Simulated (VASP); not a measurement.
# KTaO3 (Pm-3m) in VASP: notebook, part 2 of 2

VASP 6.6.1. Earlier steps stand in the parts before.

### 6 Relaxation of cell and atoms, PBEsol

This run uses another cell than the first one, of 12.69 Å³/atom.

Input file INCAR:

```
PREC = Accurate
ENCUT = 600
EDIFF = 1E-7
ISMEAR = -1
SIGMA = 0.02
LREAL = False
LASPH = True
NELM = 120
ALGO = Normal
ISIF = 3
LWAVE = False
LCHARG = False
GGA = PS
IBRION = 2
NSW = 80
EDIFFG = -0.01
GGA_COMPAT = False
NELMIN = 4
```

Input file KPOINTS:

```
Automatic mesh
0
Gamma
  6 6 6
```

Input file POSCAR:

```
KTaO3
1.0
    3.9883000000      0.0000000000      0.0000000000
    0.0000000000      3.9883000000      0.0000000000
    0.0000000000      0.0000000000      3.9883000000
K Ta O
1 1 3
Direct
    0.5000000000      0.5000000000      0.5000000000
    0.0000000000      0.0000000000      0.0000000000
    0.5000000000      0.0000000000      0.0000000000
    0.0000000000      0.5000000000      0.0000000000
    0.0000000000      0.0000000000      0.5000000000
```

Potentials or basis: VASP PAW PBE potentials, release 64 (K_sv, Ta_pv, O).

Command:

```console
$ cat potpaw_PBE.64/K_sv/POTCAR potpaw_PBE.64/Ta_pv/POTCAR potpaw_PBE.64/O/POTCAR > POTCAR
$ mpirun -np 1 vasp_std > vasp.out
```

OUTCAR:

```text
PREC = Accurate
   ENCUT = 600
   EDIFF = 1E-7
   ISMEAR = -1
   LREAL = False
   LASPH = True
   NELM = 120
   ISIF = 3
   GGA = PS
   IBRION = 2
   NSW = 80
   EDIFFG = -0.01
   NELMIN = 4

 ion  position               nearest neighbor table
   1  0.500  0.500  0.500-   3 2.82   4 2.82   5 2.82   3 2.82   4 2.82   3 2.82   5 2.82   3 2.82
                             4 2.82   5 2.82   4 2.82   5 2.82   2 3.45   2 3.45   2 3.45   2 3.45
   2  0.000  0.000  0.000-   3 1.99   4 1.99   5 1.99   5 1.99   4 1.99   3 1.99   1 3.45   1 3.45
                             1 3.45   1 3.45   1 3.45   1 3.45   1 3.45   1 3.45
   3  0.500  0.000  0.000-   2 1.99   2 1.99   1 2.82   1 2.82   1 2.82   1 2.82
   4  0.000  0.500  0.000-   2 1.99   2 1.99   1 2.82   1 2.82   1 2.82   1 2.82
   5  0.000  0.000  0.500-   2 1.99   2 1.99   1 2.82   1 2.82   1 2.82   1 2.82

  LATTYP: Found a simple cubic cell.
 ALAT       =     3.9883000000

  Lattice vectors:

 A1 = (   3.9883000000,   0.0000000000,   0.0000000000)
 A2 = (   0.0000000000,   3.9883000000,   0.0000000000)
 A3 = (   0.0000000000,   0.0000000000,   3.9883000000)

Analysis of symmetry for initial positions (statically):
=====================================================================
 Subroutine PRICEL returns:
 Original cell was already a primitive cell.

 Routine SETGRP: Setting up the symmetry group for a
 simple cubic supercell.

 Subroutine GETGRP returns: Found 48 space group operations
 (whereof 48 operations were pure point group operations)
 out of a pool of 48 trial point group operations.

The static configuration has the point symmetry O_h .

Analysis of symmetry for dynamics (positions and initial velocities):
=====================================================================
 Subroutine PRICEL returns:
 Original cell was already a primitive cell.

 Routine SETGRP: Setting up the symmetry group for a
 simple cubic supercell.

 Subroutine GETGRP returns: Found 48 space group operations
 (whereof 48 operations were pure point group operations)
 out of a pool of 48 trial point group operations.

The dynamic configuration has the point symmetry O_h .

 Subroutine INISYM returns: Found 48 space group operations
 (whereof 48 operations are pure point group operations),
 and found     1 'primitive' translations

----------------------------------------------------------------------------------------

                                     Primitive cell

  volume of cell :      63.4400

  direct lattice vectors                    reciprocal lattice vectors
     3.988300000  0.000000000  0.000000000     0.250733395  0.000000000  0.000000000
     0.000000000  3.988300000  0.000000000     0.000000000  0.250733395  0.000000000
     0.000000000  0.000000000  3.988300000     0.000000000  0.000000000  0.250733395

  length of vectors
     3.988300000  3.988300000  3.988300000     0.250733395  0.250733395  0.250733395

  position of ions in fractional coordinates (direct lattice)
     0.500000000  0.500000000  0.500000000
     0.000000000  0.000000000  0.000000000
     0.500000000  0.000000000  0.000000000
     0.000000000  0.500000000  0.000000000
     0.000000000  0.000000000  0.500000000

  ion indices of the primitive-cell ions
   primitive index   ion index
                 1           1
                 2           2
                 3           3
                 4           4
                 5           5

----------------------------------------------------------------------------------------

 KPOINTS: Automatic mesh

Automatic generation of k-mesh.
 Grid dimensions read from file:
 generate k-points for:    6    6    6

 Generating k-lattice:

  Cartesian coordinates                     Fractional coordinates (reciprocal lattice)
     0.041788899  0.000000000  0.000000000     0.166666667  0.000000000  0.000000000
     0.000000000  0.041788899  0.000000000     0.000000000  0.166666667  0.000000000
     0.000000000  0.000000000  0.041788899     0.000000000  0.000000000  0.166666667

  Length of vectors
     0.041788899  0.041788899  0.041788899

  Shift w.r.t. Gamma in fractional coordinates (k-lattice)
     0.000000000  0.000000000  0.000000000

 Subroutine IBZKPT returns following result:
 ===========================================

 Found     20 irreducible k-points:

 Following reciprocal coordinates:
            Coordinates               Weight
  0.000000  0.000000  0.000000      1.000000
  0.166667  0.000000  0.000000      6.000000
  0.333333  0.000000  0.000000      6.000000
  0.500000  0.000000  0.000000      3.000000
  0.166667  0.166667  0.000000     12.000000
  0.333333  0.166667  0.000000     24.000000
[... 12 lines left out ...]
  0.500000  0.500000  0.333333      6.000000
  0.500000  0.500000  0.500000      1.000000
   k-points           NKPTS =     20   k-points in BZ     NKDIM =     20   number of bands    NBANDS=     23
   number of dos      NEDOS =    301   number of ions     NIONS =      5
   total plane-waves  NPLWV =  32768
   dimension x,y,z NGX =    32 NGY =   32 NGZ =   32
   dimension x,y,z NGXF=    64 NGYF=   64 NGZF=   64
   ions per type =               1   1   3
   NGX,Y,Z   is equivalent  to a cutoff of  13.34, 13.34, 13.34 a.u.
   NGXF,Y,Z  is equivalent  to a cutoff of  26.68, 26.68, 26.68 a.u.
 SYSTEM =  unknown system
   PREC   = accura    normal or accurate (medium, high low for compatibility)
   ISTART =      0    job   : 0-new  1-cont  2-samecut
   ICHARG =      2    charge: 1-file 2-atom 10-const
   ISPIN  =      1    spin polarized calculation?
   LNONCOLLINEAR =      F non collinear calculations
   LSORBIT =      F    spin-orbit coupling
   LASPH  =      T    aspherical Exc in radial PAW
   ENCUT  =  600.0 eV  44.10 Ry    6.64 a.u.   7.97  7.97  7.97*2*pi/ulx,y,z
   NELM   =    120;   NELMIN=  4; NELMDL= -5     # of ELM steps
   EDIFF  = 0.1E-06   stopping-criterion for ELM
   LREAL  =      F    real-space projection
   EDIFFG = -.1E-01   stopping-criterion for IOM
   NSW    =     80    number of steps for IOM
   IBRION =      2    ionic relax: 0-MD 1-quasi-New 2-CG
   NFREE  =      1    steps in history (QN), initial steepest desc. (CG)
   ISIF   =      3    stress and relaxation
   ISYM   =      2    0-nonsym 1-usesym 2-fastsym
   POTIM  = 0.5000    time-step for ionic-motion
   TEBEG  =    0.0;   TEEND  =   0.0 temperature during run
   PSTRESS=    0.0 pullay stress
   NELECT =      38.0000    total number of electrons
   NUPDOWN=      -1.0000    fix difference up-down
   EMIN   =  10.00;   EMAX   =-10.00  energy-range for DOS
   EFERMI =   0.00;   METHOD = LEGACY
   ISMEAR =    -1;   SIGMA  =   0.02  broadening in eV -4-tet -1-fermi 0-gaus
   EFERMI_NEDOS =   21; number of points for ismear=-14 and -15
   IALGO  =     38    algorithm
   IMIX   =      4    mixing-type and parameters
     AMIX     =   0.40;   BMIX     =  1.00
     AMIX_MAG =   1.60;   BMIX_MAG =  1.00
  volume/ion in A,a.u.               =      12.69        85.62
  Fermi-wavevector in a.u.,A,eV,Ry     =   1.380008  2.607837 25.911228  1.904422
  Thomas-Fermi vector in A             =   2.504925
   LORBIT       =      0    0 simple, 1 ext, 2 COOP (PROOUT), +10 PAW based schemes
   GGA     = PS    functional components
   LHFCALC =     F    Hartree Fock is set to
   AEXX    =    0.0000 exact exchange contribution
   IVDW    =     0    specifies the selected vdW correction
   LEPSILON=     F    determine dielectric tensor
   LRPA    =     F    only Hartree local field effects (RPA)
 conjugate gradient relaxation of ions
 non-spin polarized calculation
  energy-cutoff  :      600.00
  volume of cell :       63.44
 maximum number of plane-waves:      2176
 NGX is ok and might be reduce to    32

--------------------------------------- Ionic step        1  -------------------------------------------

 number of electron      37.9999990 magnetization

 Free energy of the ion-electron system (eV)
  ---------------------------------------------------
  ext. energy  EPLUGINS =         0.00000000
  ---------------------------------------------------
  free energy    TOTEN  =       -42.92725616 eV

  energy without entropy =      -42.92725616  energy(sigma->0) =      -42.92725616

------------------------ aborting loop because EDIFF is reached ----------------------------------------

  FORCE on cell =-STRESS in cart. coord.  units (eV):
  Direction    XX          YY          ZZ          XY          YZ          ZX
  --------------------------------------------------------------------------------------
  -------------------------------------------------------------------------------------
  Total        0.0518673      0.0518673      0.0518673     -0.0000000      0.0000000     -0.0000000
  in kB        1.3099068      1.3099068      1.3099068     -0.0000000      0.0000000     -0.0000000
  external PRESSURE =       1.3099068 kB  Pullay stress =       0.0000000 kB
[... 63 lines left out ...]
  energy  without entropy=      -42.9272417050  energy(sigma->0) =      -42.92724170

--------------------------------------- Ionic step        3  -------------------------------------------

 number of electron      37.9999991 magnetization

 Free energy of the ion-electron system (eV)
  ---------------------------------------------------
  ext. energy  EPLUGINS =         0.00000000
  ---------------------------------------------------
  free energy    TOTEN  =       -42.92727220 eV

  energy without entropy =      -42.92727220  energy(sigma->0) =      -42.92727220

 E-fermi :   2.1857     XC(G=0): -11.1358

 val. band max:        1.6570566153   @ k =   0.5000   0.5000   0.5000
 cond. band min:       3.7411717493   @ k =   0.0000   0.0000   0.0000
 fundamental gap:      2.0841151340
 Fermi energy:         2.1857357269

 k-point     1 :       0.0000    0.0000    0.0000
  band No.  band energies     occupation
      1     -32.4099      2.00000
      2     -32.4099      2.00000
      3     -32.4099      2.00000
      4     -25.4601      2.00000
      5     -15.8258      2.00000
      6     -15.0986      2.00000
[... 541 lines left out ...]
  FREE ENERGIE OF THE ION-ELECTRON SYSTEM (eV)
  ---------------------------------------------------
  free  energy   TOTEN  =       -42.9272721977 eV

  energy  without entropy=      -42.9272721977  energy(sigma->0) =      -42.92727220

 reached required accuracy - stopping structural energy minimisation
```

CONTCAR:

```text
KTaO3
   1.00000000000000
     3.9891329866436407   -0.0000000000000000   -0.0000000000000000
    -0.0000000000000000    3.9891329866436407   -0.0000000000000000
     0.0000000000000000    0.0000000000000000    3.9891329866436407
  K               Ta              O
     1     1     3
Direct
     0.5000000000000000    0.5000000000000000    0.5000000000000000
     0.0000000000000000    0.0000000000000000    0.0000000000000000
     0.5000000000000000    0.0000000000000000    0.0000000000000000
     0.0000000000000000    0.5000000000000000    0.0000000000000000
     0.0000000000000000    0.0000000000000000    0.5000000000000000

  0.00000000E+00  0.00000000E+00  0.00000000E+00
  0.00000000E+00  0.00000000E+00  0.00000000E+00
  0.00000000E+00  0.00000000E+00  0.00000000E+00
  0.00000000E+00  0.00000000E+00  0.00000000E+00
  0.00000000E+00  0.00000000E+00  0.00000000E+00
```

Wall time 1.9 min (1 thread of Intel Xeon 8259CL, shared host); peak memory 0.21 GiB.

Results:

| Quantity | Value |
| --- | --- |
| Free energy | -42.9273 eV |
| Relaxed volume | 12.70 Å³/atom |
| Relaxed cell | a = 3.989 Å, b = 3.989 Å, c = 3.989 Å, α = 90.00°, β = 90.00°, γ = 90.00° |
| Space group after relaxing (to 0.1 Å) | Pm-3m (No. 221) |
| Energy gained by relaxing | 0.0 meV/atom |
| Ionic steps | 3 |
| Pressure after relaxing | 0.0 GPa |
| Band gap on the k mesh | 2.08 eV (least direct gap 2.71 eV) |

Final structure:
```
CELL_PARAMETERS angstrom
3.98913 0.00000 0.00000
0.00000 3.98913 0.00000
0.00000 0.00000 3.98913
ATOMIC_POSITIONS crystal
K 0.50000 0.50000 0.50000
Ta 0.00000 0.00000 0.00000
O 0.50000 0.00000 0.00000
O 0.00000 0.50000 0.00000
O 0.00000 0.00000 0.50000
```

Caveat: the PAW data sets were made with another functional, which shifts forces and pressure a little; spin-orbit coupling is left out, which moves the levels of the heavy elements.

### 7 Overview

| task | cell | gap on the mesh (eV) | pressure (GPa) |
| --- | --- | --- | --- |
| single point | a = 3.962 Å, 5 atoms | 2.13 | 4.5 |
| single point | a = 3.988 Å, 5 atoms | 2.09 | 0.1 |
| single point | a = 3.985 Å, 5 atoms | 2.09 | 0.6 |
| single point | a = 4.015 Å, 5 atoms | 2.04 | -3.7 |
| relaxation of cell and atoms | relaxed from a = 3.988 Å, 5 atoms | 2.08 | 0.0 |

Alike in all rows: level PBEsol; potentials or basis VASP PAW PBE potentials, release 64 (K_sv, Ta_pv, O); no spin polarisation; k mesh 6 × 6 × 6; cutoff (eV) 600; smearing fermi-dirac 0.02 eV.

Caveats: the PAW data sets were made with another functional, which shifts forces and pressure a little; spin-orbit coupling is left out, which moves the levels of the heavy elements; the cell stands under pressure (at least some runs); the cell stands under tension (at least some runs).

Total energies depend on the potentials used, so only differences within one code and one set of settings carry meaning.
